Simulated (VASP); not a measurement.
# Ge (Fd-3m) in VASP: notebook

Runs on Ge. Level: r2SCAN. Tasks: single point.

Program: VASP 6.6.1. These are calculated values, not measurements. Logs are shortened: lines on timing, memory, paths and dates and some standing lists are left out, and cuts for length are marked.

**1. The cell of the first run**

It takes space group Fd-3m (No. 227, cubic). The conventional cell has a = 5.620 Å, b = 5.620 Å, c = 5.620 Å, α = 90.00°, β = 90.00°, γ = 90.00°. Within 3.2 Å of Ge (site symmetry -43m) lie 4 Ge at 2.43 Å.

**2. Single point, r2SCAN, non-collinear spin, zero start, spin-orbit coupling**

The input, POSCAR:

```
Ge
1.0
    0.0000000000      2.8099234548      2.8099234548
    2.8099234548      0.0000000000      2.8099234548
    2.8099234548      2.8099234548      0.0000000000
Ge
2
Direct
    0.7500000000      0.7500000000      0.7500000000
    0.5000000000      0.5000000000      0.5000000000
```

The input, INCAR.step1:

```
SYSTEM = Ge
ALGO = Normal
EDIFF = 1E-4
ENCUT = 520
GGA = PE
GGA_COMPAT = .False.
ISMEAR = -1
LASPH = .True.
LCHARG = .False.
LREAL = .False.
LSORBIT = .True.
LWAVE = .True.
MAGMOM = 0 0 0 0 0 0
NBANDS = 40
NELM = 150
PREC = Accurate
SIGMA = 0.05
```

The input, INCAR.step2:

```
SYSTEM = Ge
ALGO = Normal
EDIFF = 1E-7
ENCUT = 520
GGA_COMPAT = .False.
ISIF = 2
ISMEAR = -1
ISTART = 1
LASPH = .True.
LCHARG = .True.
LMIXTAU = .True.
LORBIT = 11
LORBMOM = .True.
LREAL = .False.
LSORBIT = .True.
LVHAR = .True.
LWAVE = .False.
MAGMOM = 0 0 0 0 0 0
METAGGA = R2SCAN
NBANDS = 40
NELM = 150
PREC = Accurate
SIGMA = 0.05
```

The input, KPOINTS:

```
k-points
0
Gamma
  8 8 8
  0 0 0
```

Potentials or basis: VASP PAW PBE potentials, release 64 (Ge_d).

Run with:

```console
cat potpaw_PBE.64/Ge_d/POTCAR > POTCAR
cp INCAR.step1 INCAR
mpirun -np 1 vasp_ncl > vasp.out
cp INCAR.step2 INCAR
mpirun -np 1 vasp_ncl > vasp.out
```

OUTCAR:

```text
SYSTEM = Ge
   EDIFF = 1E-7
   ENCUT = 520
   ISIF = 2
   ISMEAR = -1
   ISTART = 1
   LASPH = .True.
   LORBIT = 11
   LREAL = .False.
   LSORBIT = .True.
   METAGGA = R2SCAN
   NELM = 150
   PREC = Accurate

 ion  position               nearest neighbor table
   1  0.750  0.750  0.750-   2 2.43   2 2.43   2 2.43   2 2.43
   2  0.500  0.500  0.500-   1 2.43   1 2.43   1 2.43   1 2.43

  LATTYP: Found a face centered cubic cell.
 ALAT       =     5.6198469096

  Lattice vectors:

 A1 = (   0.0000000000,   2.8099234548,   2.8099234548)
 A2 = (   2.8099234548,   0.0000000000,   2.8099234548)
 A3 = (   2.8099234548,   2.8099234548,   0.0000000000)

Analysis of symmetry for initial positions (statically):
=====================================================================
 Subroutine PRICEL returns:
 Original cell was already a primitive cell.

 Routine SETGRP: Setting up the symmetry group for a
 face centered cubic supercell.

 Subroutine GETGRP returns: Found 48 space group operations
 (whereof 24 operations were pure point group operations)
 out of a pool of 48 trial point group operations.

The static configuration has the point symmetry T_d .
 The point group associated with its full space group is O_h .

Analysis of symmetry for dynamics (positions and initial velocities):
=====================================================================
 Subroutine PRICEL returns:
 Original cell was already a primitive cell.

 Routine SETGRP: Setting up the symmetry group for a
 face centered cubic supercell.

 Subroutine GETGRP returns: Found 48 space group operations
 (whereof 24 operations were pure point group operations)
 out of a pool of 48 trial point group operations.

The dynamic configuration has the point symmetry T_d .
 The point group associated with its full space group is O_h .

Analysis of structural, dynamic, and magnetic symmetry:
=====================================================================
 Subroutine PRICEL returns:
 Original cell was already a primitive cell.

 Routine SETGRP: Setting up the symmetry group for a
 face centered cubic supercell.

 Subroutine GETGRP returns: Found 48 space group operations
 (whereof 24 operations were pure point group operations)
 out of a pool of 48 trial point group operations.

The overall configuration has the point symmetry T_d .
 The point group associated with its full space group is O_h .

 Subroutine INISYM returns: Found 48 space group operations
 (whereof 24 operations are pure point group operations),
 and found     1 'primitive' translations

----------------------------------------------------------------------------------------

[... 1207 lines left out ...]

  FREE ENERGIE OF THE ION-ELECTRON SYSTEM (eV)
  ---------------------------------------------------
  free  energy   TOTEN  =       -27.7435261374 eV

  energy  without entropy=      -27.7434241810  energy(sigma->0) =      -27.74347516

 orbital moment (x)

 # of ion     p       d       tot
 ----------------------------------------
  1         0.000  -0.000  -0.000
  2         0.000  -0.000  -0.000
 ----------------------------------------
            0.000  -0.000  -0.000

 orbital moment (y)

 # of ion     p       d       tot
 ----------------------------------------
  1         0.000  -0.000   0.000
  2         0.000  -0.000   0.000
 ----------------------------------------
            0.000  -0.000   0.000

 orbital moment (z)

 # of ion     p       d       tot
 ----------------------------------------
  1        -0.000   0.000  -0.000
  2        -0.000   0.000  -0.000
 ----------------------------------------
           -0.000   0.000  -0.000

 Spin-Orbit-Coupling matrix elements

 Ion:    1  E_soc:     -0.0173706
 l=   1
     0.0000000    -0.0019694    -0.0019694
    -0.0019694     0.0000000    -0.0019694
    -0.0019694    -0.0019694     0.0000000
 l=   2
     0.0000000    -0.0001858     0.0000000    -0.0001858    -0.0007399
    -0.0001858     0.0000000    -0.0005549    -0.0001858    -0.0001850
     0.0000000    -0.0005549     0.0000000    -0.0005549     0.0000000
    -0.0001858    -0.0001858    -0.0005549     0.0000000    -0.0001850
    -0.0007399    -0.0001850     0.0000000    -0.0001850     0.0000000
 l=   3
     0.0000000     0.0000000     0.0000000     0.0000000     0.0000000     0.0000000     0.0000000
     0.0000000     0.0000000     0.0000000     0.0000000     0.0000000     0.0000000     0.0000000
     0.0000000     0.0000000     0.0000000     0.0000000     0.0000000     0.0000000     0.0000000
     0.0000000     0.0000000     0.0000000     0.0000000     0.0000000     0.0000000     0.0000000
     0.0000000     0.0000000     0.0000000     0.0000000     0.0000000     0.0000000     0.0000000
     0.0000000     0.0000000     0.0000000     0.0000000     0.0000000     0.0000000     0.0000000
     0.0000000     0.0000000     0.0000000     0.0000000     0.0000000     0.0000000     0.0000000

 Ion:    2  E_soc:     -0.0173706
 l=   1
     0.0000000    -0.0019694    -0.0019694
    -0.0019694     0.0000000    -0.0019694
    -0.0019694    -0.0019694     0.0000000
 l=   2
     0.0000000    -0.0001858     0.0000000    -0.0001858    -0.0007399
    -0.0001858     0.0000000    -0.0005549    -0.0001858    -0.0001850
     0.0000000    -0.0005549     0.0000000    -0.0005549     0.0000000
    -0.0001858    -0.0001858    -0.0005549     0.0000000    -0.0001850
    -0.0007399    -0.0001850     0.0000000    -0.0001850     0.0000000
 l=   3
     0.0000000     0.0000000     0.0000000     0.0000000     0.0000000     0.0000000     0.0000000
     0.0000000     0.0000000     0.0000000     0.0000000     0.0000000     0.0000000     0.0000000
     0.0000000     0.0000000     0.0000000     0.0000000     0.0000000     0.0000000     0.0000000
     0.0000000     0.0000000     0.0000000     0.0000000     0.0000000     0.0000000     0.0000000
     0.0000000     0.0000000     0.0000000     0.0000000     0.0000000     0.0000000     0.0000000
     0.0000000     0.0000000     0.0000000     0.0000000     0.0000000     0.0000000     0.0000000
     0.0000000     0.0000000     0.0000000     0.0000000     0.0000000     0.0000000     0.0000000

 total charge

# of ion       s       p       d       tot
------------------------------------------
    1        1.101   1.316  10.026  12.443
    2        1.101   1.316  10.026  12.443
--------------------------------------------------
tot          2.201   2.632  20.053  24.885

 magnetization (x)

# of ion       s       p       d       tot
------------------------------------------
    1       -0.000   0.000  -0.000  -0.000
    2        0.000   0.000  -0.000   0.000
--------------------------------------------------
tot          0.000   0.000  -0.000   0.000

 magnetization (y)

# of ion       s       p       d       tot
------------------------------------------
    1        0.000   0.000   0.000   0.000
    2        0.000  -0.000   0.000   0.000
--------------------------------------------------
tot          0.000  -0.000   0.000   0.000

 magnetization (z)

# of ion       s       p       d       tot
------------------------------------------
    1        0.000   0.000   0.000   0.000
    2        0.000   0.000   0.000   0.000
--------------------------------------------------
tot          0.000   0.000   0.000   0.000
```

OSZICAR.step1:

```text
N       E                     dE             d eps       ncg     rms          rms(c)
DAV:   1     0.263226792645E+03    0.26323E+03   -0.13456E+04  2920   0.390E+03
DAV:   2     0.392514463613E+02   -0.22398E+03   -0.21380E+03  2320   0.862E+02
DAV:   3    -0.628713750903E+01   -0.45539E+02   -0.44961E+02  2600   0.201E+02
DAV:   4    -0.902850412640E+01   -0.27414E+01   -0.27349E+01  2728   0.575E+01
DAV:   5    -0.908641924689E+01   -0.57915E-01   -0.57912E-01  2528   0.949E+00    0.332E+00
DAV:   6    -0.902370004360E+01    0.62719E-01   -0.31670E-02  2696   0.175E+00    0.195E+00
DAV:   7    -0.899065125640E+01    0.33049E-01   -0.49671E-02  2536   0.207E+00    0.301E-01
DAV:   8    -0.899172301666E+01   -0.10718E-02   -0.47791E-03  2640   0.757E-01    0.124E-01
DAV:   9    -0.899258381780E+01   -0.86080E-03   -0.66503E-04  2112   0.236E-01    0.247E-02
DAV:  10    -0.899267832140E+01   -0.94504E-04   -0.11586E-04  2040   0.116E-01
   1 F= -.89926783E+01 E0= -.89923431E+01  d E =-.670416E-03  mag=    -0.0000     0.0000     0.0000
```

It took 4.9 min on 1 thread of Intel Xeon 6975P-C (Granite Rapids), shared host; peak memory 0.35 GiB.

What came out:

```
Free energy                                           : -27.7435 eV
Pressure                                              : 2.2 GPa
Net moment                                            : 0.00 μB per cell
Valence electrons inside the program's atomic spheres : Ge 12.44
```

Moments on the atoms (μB; x, y, z):
```
Ge  0.00 0.00 0.00
Ge  0.00 0.00 0.00
```

Caveat: the PAW data sets were made with another functional, which shifts forces and pressure a little.

**3. Single point, r2SCAN, non-collinear spin, zero start, spin-orbit coupling**

This run uses another cell than the first one, of 22.64 Å³/atom.

The input, POSCAR:

```
Ge
1.0
    0.0000000000      2.8289100000      2.8289100000
    2.8289100000      0.0000000000      2.8289100000
    2.8289100000      2.8289100000      0.0000000000
Ge
2
Direct
    0.7500000000      0.7500000000      0.7500000000
    0.5000000000      0.5000000000      0.5000000000
```

The input, INCAR.step1:

```
SYSTEM = Ge
ALGO     = Normal         ! electronic algorithm
EDIFF    = 1E-4           ! SCF threshold, eV
ENCUT    = 520            ! plane-wave cutoff, eV
GGA      = PE             ! functional
GGA_COMPAT= .FALSE.      
ISMEAR   = -1             ! smearing method
LASPH    = .TRUE.         ! aspherical terms in the spheres
LCHARG   = .FALSE.        ! write CHGCAR
LREAL    = .FALSE.        ! projectors in reciprocal space
LSORBIT  = .TRUE.         ! spin-orbit coupling
LWAVE    = .TRUE.         ! write WAVECAR
MAGMOM   = 0 0 0 0 0 0    ! initial moments
NBANDS   = 40             ! bands
NELM     = 150            ! most SCF steps
PREC     = Accurate       ! precision mode
SIGMA    = 0.05           ! smearing width, eV
```

The input, INCAR.step2:

```
SYSTEM = Ge
ALGO     = Normal         ! electronic algorithm
EDIFF    = 1E-6           ! SCF threshold, eV
ENCUT    = 520            ! plane-wave cutoff, eV
GGA_COMPAT= .FALSE.      
ISIF     = 2              ! what is computed and relaxed
ISMEAR   = -1             ! smearing method
ISTART   = 1            
LASPH    = .TRUE.         ! aspherical terms in the spheres
LCHARG   = .FALSE.        ! write CHGCAR
LMIXTAU  = .TRUE.       
LORBIT   = 11             ! projections on sites
LORBMOM  = .TRUE.       
LREAL    = .FALSE.        ! projectors in reciprocal space
LSORBIT  = .TRUE.         ! spin-orbit coupling
LWAVE    = .FALSE.        ! write WAVECAR
MAGMOM   = 0 0 0 0 0 0    ! initial moments
METAGGA  = R2SCAN         ! meta-GGA
NBANDS   = 40             ! bands
NELM     = 150            ! most SCF steps
PREC     = Accurate       ! precision mode
SIGMA    = 0.05           ! smearing width, eV
```

The input, KPOINTS:

```
k-points
0
G
  8 8 8
  0 0 0
```

Potentials or basis: VASP PAW PBE potentials, release 64 (Ge_d).

Run with:

```console
cat potpaw_PBE.64/Ge_d/POTCAR > POTCAR
cp INCAR.step1 INCAR
mpirun -np 1 vasp_ncl > vasp.out
cp INCAR.step2 INCAR
mpirun -np 1 vasp_ncl > vasp.out
```

Wall time 4.8 min (1 thread of Intel Xeon 6975P-C (Granite Rapids), shared host); peak memory 0.35 GiB.

The run converged. Its results:

```yaml
Free_energy: -27.7520 eV
Pressure: 0.7 GPa
Net_moment: 0.00 μB per cell
Valence_electrons_inside_the_program's_atomic_spheres: Ge 12.42
```

Moments on the atoms (μB; x, y, z):
```
Ge  0.00 0.00 0.00
Ge  0.00 0.00 0.00
```

Caveat: the PAW data sets were made with another functional, which shifts forces and pressure a little.

**4. Single point, r2SCAN, non-collinear spin, zero start, spin-orbit coupling**

This run uses another cell than the first one, of 23.09 Å³/atom.

The input, POSCAR:

```
Ge
1.0
    0.0000000000      2.8476450493      2.8476450493
    2.8476450493      0.0000000000      2.8476450493
    2.8476450493      2.8476450493      0.0000000000
Ge
2
Direct
    0.7500000000      0.7500000000      0.7500000000
    0.5000000000      0.5000000000      0.5000000000
```

The input, INCAR.step1:

```
SYSTEM = Ge
PREC = Accurate ; ENCUT = 520
ISMEAR = -1 ; SIGMA = 0.05
LREAL = .False. ; LASPH = .True.
NELM = 150 ; LNONCOLLINEAR = .True.
MAGMOM = 0 0 0 0 0 0 ; LSORBIT = .True.
GGA_COMPAT = .False. ; NBANDS = 40
GGA = PE ; ALGO = Normal
EDIFF = 1E-4 ; LWAVE = .True.
LCHARG = .False.
```

The input, INCAR.step2:

```
SYSTEM = Ge
PREC = Accurate ; ENCUT = 520
EDIFF = 1E-6 ; ISMEAR = -1
SIGMA = 0.05 ; LREAL = .False.
LASPH = .True. ; NELM = 150
ALGO = Normal ; ISIF = 2
LWAVE = .False. ; LCHARG = .False.
LNONCOLLINEAR = .True. ; MAGMOM = 0 0 0 0 0 0
LORBIT = 11 ; LSORBIT = .True.
GGA_COMPAT = .False. ; LORBMOM = .True.
METAGGA = R2SCAN ; LMIXTAU = .True.
NBANDS = 40 ; ISTART = 1
```

The input, KPOINTS:

```
Automatic mesh
0
Gamma
  8 8 8
  0 0 0
```

Run with:

```console
cat potpaw_PBE.64/Ge_d/POTCAR > POTCAR
cp INCAR.step1 INCAR
mpirun -np 1 vasp_ncl > vasp.out
cp INCAR.step2 INCAR
mpirun -np 1 vasp_ncl > vasp.out
```

Wall time 4.7 min (1 thread of Intel Xeon 6975P-C (Granite Rapids), shared host); peak memory 0.35 GiB.

The run converged. Its results:

```
Free energy                                           : -27.7520 eV
Pressure                                              : -0.7 GPa
Net moment                                            : 0.00 μB per cell
Valence electrons inside the program's atomic spheres : Ge 12.40
```

Moments on the atoms (μB; x, y, z):
```
Ge  0.00 0.00 0.00
Ge  0.00 0.00 0.00
```

Caveat: the PAW data sets were made with another functional, which shifts forces and pressure a little.

**5. Summary**

| cell | pressure (GPa) | moment (μB) |
| --- | --- | --- |
| a = 3.974 Å, angles 60.0°, 2 atoms | 2.2 | 0.00 |
| a = 4.001 Å, angles 60.0°, 2 atoms | 0.7 | 0.00 |
| a = 4.027 Å, angles 60.0°, 2 atoms | -0.7 | 0.00 |

Alike in all rows: task single point; level r2SCAN; potentials or basis VASP PAW PBE potentials, release 64 (Ge_d); spin non-collinear, zero start, SOC; k mesh 8 × 8 × 8; cutoff (eV) 520; smearing fermi-dirac 0.05 eV.

Caveats: the PAW data sets were made with another functional, which shifts forces and pressure a little.

Total energies depend on the potentials used, so only differences within one code and one set of settings carry meaning.
